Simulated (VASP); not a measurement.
SiNi2: single point with PBE+D3(BJ)

SiNi2:

```
CELL_PARAMETERS angstrom
4.99000 0.00000 0.00000
0.00000 3.72000 0.00000
0.00000 0.00000 7.03000
ATOMIC_POSITIONS crystal
Si 0.28600 0.75000 0.61400
Si 0.71400 0.25000 0.38600
Si 0.21400 0.25000 0.11400
Si 0.78600 0.75000 0.88600
Ni 0.95800 0.75000 0.20300
Ni 0.04200 0.25000 0.79700
Ni 0.54200 0.25000 0.70300
Ni 0.45800 0.75000 0.29700
Ni 0.82500 0.75000 0.56300
Ni 0.17500 0.25000 0.43700
Ni 0.67500 0.25000 0.06300
Ni 0.32500 0.75000 0.93700
```

```yaml
Program: VASP 6.6.1
Task: single point
Functional: PBE
Dispersion: D3(BJ)
Potentials_or_basis: VASP PAW PBE potentials, release 64 (Si, Ni)
Cutoff: 600 eV
k_mesh: 4 × 6 × 4
Occupations: gaussian, width 0.1 eV
Spin: no spin polarisation
Dipole_correction: no
Further_INCAR_settings: ALGO = Normal; EDIFF = 1e-06; NBANDS = 60
```

The pressure is -4.0 GPa, the largest force is 0.343 eV/Å and the band gap on the k mesh is zero (bands 48 and 49 overlap by 1.60 eV). The dispersion energy per atom is -0.499 eV.

Forces on the atoms (eV/Å):
```
Si  -0.034  0.000 -0.064
Si   0.034  0.000  0.064
Si   0.034  0.000 -0.064
Si  -0.034  0.000  0.064
Ni   0.100  0.000  0.225
Ni  -0.100  0.000 -0.225
Ni  -0.100  0.000  0.225
Ni   0.100  0.000 -0.225
Ni   0.246  0.000 -0.239
Ni  -0.246  0.000  0.239
Ni  -0.246  0.000 -0.239
Ni   0.246  0.000  0.239
```

Stress tensor (GPa, compression positive):
```
-5.11  0.00  0.00
 0.00 -3.36  0.00
 0.00  0.00 -3.59
```

Levels at points of the mesh, in eV from the Fermi level:
```csv
k point,band 46,band 47,band 48,band 49,band 50,band 51
"(0.00, 0.00, 0.00)",-0.96,-0.66,-0.26,0.69,0.87,1.99
"(0.50, 0.00, 0.00)",-0.98,1.19,1.19,1.96,1.96,2.65
"(0.00, 0.50, 0.00)",-1.00,-0.97,-0.97,0.67,0.67,1.36
"(0.50, 0.50, 0.00)",-0.81,-0.81,-0.81,0.00,0.00,0.00
"(0.00, 0.00, 0.50)",-1.09,-0.43,-0.43,0.19,0.19,1.37
"(0.50, 0.00, 0.50)",-0.61,0.26,0.26,1.81,1.81,1.90
"(0.00, 0.50, 0.50)",-0.91,-0.45,-0.45,-0.40,-0.40,1.15
"(0.50, 0.50, 0.50)",-0.76,-0.76,-0.76,0.50,0.50,0.50
```

It took 8.3 min on 1 thread of Oxide Virtual Turin-like Processor (shared host), peak memory 0.36 GiB.

Caveat: the cell stands under tension. Spin polarisation is off, so any magnetic state and its effect on volume and gap are missing.
